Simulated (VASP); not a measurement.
# WS3 (P4/mmm) in VASP: single point with PBE

Aim: the single point of WS3 with PBE.

All numbers are computed with VASP 6.6.1; they aren't measurements. Logs are shortened: lines on timing, memory, paths and dates and some standing lists are left out, and cuts for length are marked.

## (1) The cell of the first run

It takes space group P4/mmm (No. 123, tetragonal). The conventional cell has a = 4.334 Å, b = 4.334 Å, c = 3.129 Å, α = 90.00°, β = 90.00°, γ = 90.00°. W (site symmetry 4/mmm) has 12 S at 2.67 to 3.06 Å and 2 W at 3.13 Å within 3.5 Å. S (site symmetry mmm) has 4 W at 2.67 Å and 10 S at 2.67 to 3.13 Å within 3.5 Å. S (site symmetry 4/mmm) has 10 S at 2.67 to 3.13 Å and 4 W at 3.06 Å within 3.5 Å.

The cell was built from a structure type or drawn by symmetry, and may not be a known phase.

## (2) Single point, PBE

Input file INCAR:

```
SYSTEM = WS3
PREC = Accurate
ENCUT = 500
EDIFF = 1E-6
ISMEAR = 0
SIGMA = 0.15
LREAL = .False.
LASPH = .True.
NELM = 120
ALGO = Normal
ISIF = 2
LWAVE = .False.
LCHARG = .False.
GGA = PE
NBANDS = 24
GGA_COMPAT = .False.
```

Input file KPOINTS:

```
regular mesh
0
Gamma
  3 3 4
  0 0 0
```

Input file POSCAR:

```
WS3
1.0
    4.3336173435      0.0000000000      0.0000000000
    0.0000000000      4.3336173435      0.0000000000
    0.0000000000      0.0000000000      3.1290170353
W S
1 3
Direct
    0.0000000000      0.0000000000      0.0000000000
    0.0000000000      0.5000000000      0.5000000000
    0.5000000000      0.0000000000      0.5000000000
    0.5000000000      0.5000000000      0.0000000000
```

Potentials or basis: VASP PAW PBE potentials, release 64 (W_sv, S).

On the command line:

```console
> cat potpaw_PBE.64/W_sv/POTCAR potpaw_PBE.64/S/POTCAR > POTCAR
> mpirun -np 1 vasp_std > vasp.out
```

OUTCAR:

```text
SYSTEM = WS3
   PREC = Accurate
   ENCUT = 500
   EDIFF = 1E-6
   ISMEAR = 0
   LREAL = .False.
   LASPH = .True.
   NELM = 120
   ISIF = 2
   GGA = PE

 ion  position               nearest neighbor table
   1  0.000  0.000  0.000-   2 2.67   3 2.67   2 2.67   3 2.67   2 2.67   2 2.67   3 2.67   3 2.67
                             4 3.06   4 3.06   4 3.06   4 3.06
   2  0.000  0.500  0.500-   1 2.67   4 2.67   1 2.67   4 2.67   1 2.67   1 2.67   4 2.67   4 2.67

   3  0.500  0.000  0.500-   1 2.67   4 2.67   1 2.67   4 2.67   4 2.67   4 2.67   1 2.67   1 2.67

   4  0.500  0.500  0.000-   2 2.67   3 2.67   2 2.67   3 2.67   3 2.67   3 2.67   2 2.67   2 2.67
                             1 3.06   1 3.06   1 3.06   1 3.06

  LATTYP: Found a simple tetragonal cell.
 ALAT       =     4.3336173435
 C/A-ratio  =     0.7220335316

  Lattice vectors:

 A1 = (   4.3336173435,   0.0000000000,   0.0000000000)
 A2 = (   0.0000000000,   4.3336173435,   0.0000000000)
 A3 = (   0.0000000000,   0.0000000000,   3.1290170353)

Analysis of symmetry for initial positions (statically):
=====================================================================
 Subroutine PRICEL returns:
 Original cell was already a primitive cell.

 Routine SETGRP: Setting up the symmetry group for a
 simple tetragonal supercell.

 Subroutine GETGRP returns: Found 16 space group operations
 (whereof 16 operations were pure point group operations)
 out of a pool of 16 trial point group operations.

The static configuration has the point symmetry D_4h.

Analysis of symmetry for dynamics (positions and initial velocities):
=====================================================================
 Subroutine PRICEL returns:
 Original cell was already a primitive cell.

 Routine SETGRP: Setting up the symmetry group for a
 simple tetragonal supercell.

 Subroutine GETGRP returns: Found 16 space group operations
 (whereof 16 operations were pure point group operations)
 out of a pool of 16 trial point group operations.

The dynamic configuration has the point symmetry D_4h.

 Subroutine INISYM returns: Found 16 space group operations
 (whereof 16 operations are pure point group operations),
 and found     1 'primitive' translations

----------------------------------------------------------------------------------------

                                     Primitive cell

  volume of cell :      58.7637

[... 75 lines left out ...]
   NELM   =    120;   NELMIN=  2; NELMDL= -5     # of ELM steps
   EDIFF  = 0.1E-05   stopping-criterion for ELM
   LREAL  =      F    real-space projection
   EDIFFG = 0.1E-04   stopping-criterion for IOM
   NSW    =      0    number of steps for IOM
   IBRION =     -1    ionic relax: 0-MD 1-quasi-New 2-CG
   NFREE  =      0    steps in history (QN), initial steepest desc. (CG)
   ISIF   =      2    stress and relaxation
   ISYM   =      2    0-nonsym 1-usesym 2-fastsym
   POTIM  = 0.5000    time-step for ionic-motion
   TEBEG  =    0.0;   TEEND  =   0.0 temperature during run
   PSTRESS=    0.0 pullay stress
   NELECT =      32.0000    total number of electrons
   NUPDOWN=      -1.0000    fix difference up-down
   EMIN   =  10.00;   EMAX   =-10.00  energy-range for DOS
   EFERMI =   0.00;   METHOD = LEGACY
   ISMEAR =     0;   SIGMA  =   0.15  broadening in eV -4-tet -1-fermi 0-gaus
   EFERMI_NEDOS =   21; number of points for ismear=-14 and -15
   IALGO  =     38    algorithm
   IMIX   =      4    mixing-type and parameters
     AMIX     =   0.40;   BMIX     =  1.00
     AMIX_MAG =   1.60;   BMIX_MAG =  1.00
  volume/ion in A,a.u.               =      14.69        99.14
  Fermi-wavevector in a.u.,A,eV,Ry     =   1.336868  2.526314 24.316545  1.787216
  Thomas-Fermi vector in A             =   2.465461
   LORBIT       =      0    0 simple, 1 ext, 2 COOP (PROOUT), +10 PAW based schemes
   GGA     = PE    functional components
   LHFCALC =     F    Hartree Fock is set to
   AEXX    =    0.0000 exact exchange contribution
   IVDW    =     0    specifies the selected vdW correction
   LEPSILON=     F    determine dielectric tensor
   LRPA    =     F    only Hartree local field effects (RPA)
 non-spin polarized calculation
 Gauss-broadening in eV      SIGMA  =   0.15
  energy-cutoff  :      500.00
  volume of cell :       58.76
 maximum number of plane-waves:      1506
 NGX is ok and might be reduce to    32
   NGX = 15   NGY = 15   NGZ = 11

 number of electron      31.9999999 magnetization

 Free energy of the ion-electron system (eV)
  ---------------------------------------------------
  ext. energy  EPLUGINS =         0.00000000
  ---------------------------------------------------
  free energy    TOTEN  =       -21.50433639 eV

  energy without entropy =      -21.43101819  energy(sigma->0) =      -21.46767729

 E-fermi :  10.1591     XC(G=0): -12.1857

 val. band max:       10.1418443489   @ k =   0.3333   0.3333   0.2500
 cond. band min:      10.1597964614   @ k =   0.3333   0.3333   0.2500
 fundamental gap:      0.0179521125
 Fermi energy:        10.1591271260

 k-point     1 :       0.0000    0.0000    0.0000
  band No.  band energies     occupation
      1     -64.6271      2.00000
      2     -28.8579      2.00000
      3     -28.8579      2.00000
      4     -28.5574      2.00000
      5      -7.2694      2.00000
      6      -3.2132      2.00000
[... 232 lines left out ...]
     23      18.5461      0.00000
     24      18.9868      0.00000

------------------------ aborting loop because EDIFF is reached ----------------------------------------

  FORCE on cell =-STRESS in cart. coord.  units (eV):
  Direction    XX          YY          ZZ          XY          YZ          ZX
  --------------------------------------------------------------------------------------
  -------------------------------------------------------------------------------------
  Total       -0.0768217     -0.0768217     -0.0182400      0.0000000     -0.0000000      0.0000000
  in kB       -2.0945249     -2.0945249     -0.4973100      0.0000000     -0.0000000      0.0000000
  external PRESSURE =      -1.5621199 kB  Pullay stress =       0.0000000 kB

 VOLUME and BASIS-vectors are now :
 -----------------------------------------------------------------------------
  energy-cutoff  :      500.00
  volume of cell :       58.76
      direct lattice vectors                 reciprocal lattice vectors
     4.333617344  0.000000000  0.000000000     0.230754107  0.000000000  0.000000000
     0.000000000  4.333617344  0.000000000     0.000000000  0.230754107  0.000000000
     0.000000000  0.000000000  3.129017035     0.000000000  0.000000000  0.319589184

 POSITION                                       TOTAL-FORCE (eV/Angst)
 -----------------------------------------------------------------------------------
      0.00000      0.00000      0.00000         0.000000      0.000000      0.000000
      0.00000      2.16681      1.56451         0.000000      0.000000      0.000000
      2.16681      0.00000      1.56451         0.000000      0.000000      0.000000
      2.16681      2.16681      0.00000         0.000000      0.000000      0.000000
 -----------------------------------------------------------------------------------
    total drift:                                0.000000     -0.000000     -0.000000

  FREE ENERGIE OF THE ION-ELECTRON SYSTEM (eV)
  ---------------------------------------------------
  free  energy   TOTEN  =       -21.5043363865 eV

  energy  without entropy=      -21.4310181896  energy(sigma->0) =      -21.46767729
```

stdout:

```text
POSCAR found type information on POSCAR W S
 POSCAR found :  2 types and       4 ions
 scaLAPACK will be used
 LDA part: xc-table for (Slater+PW92), standard interpolation
 POSCAR, INCAR and KPOINTS ok, starting setup
 FFT: planning ... GRIDC
 FFT: planning ... GRID_SOFT
 FFT: planning ... GRID
 WAVECAR not read
 entering main loop
```

It took 22 s on 1 thread of Intel Xeon 8259CL, shared host; peak memory 0.16 GiB.

What came out:

```
Free energy            : -21.5043 eV
Pressure               : -0.2 GPa
Band gap on the k mesh : zero (bands 16 and 17 overlap by 0.98 eV)
```

Caveat: the k points lie up to 0.50 Å⁻¹ apart, too coarse for converged energies and pressures of a metal; spin-orbit coupling is left out, which moves the levels of the heavy elements.
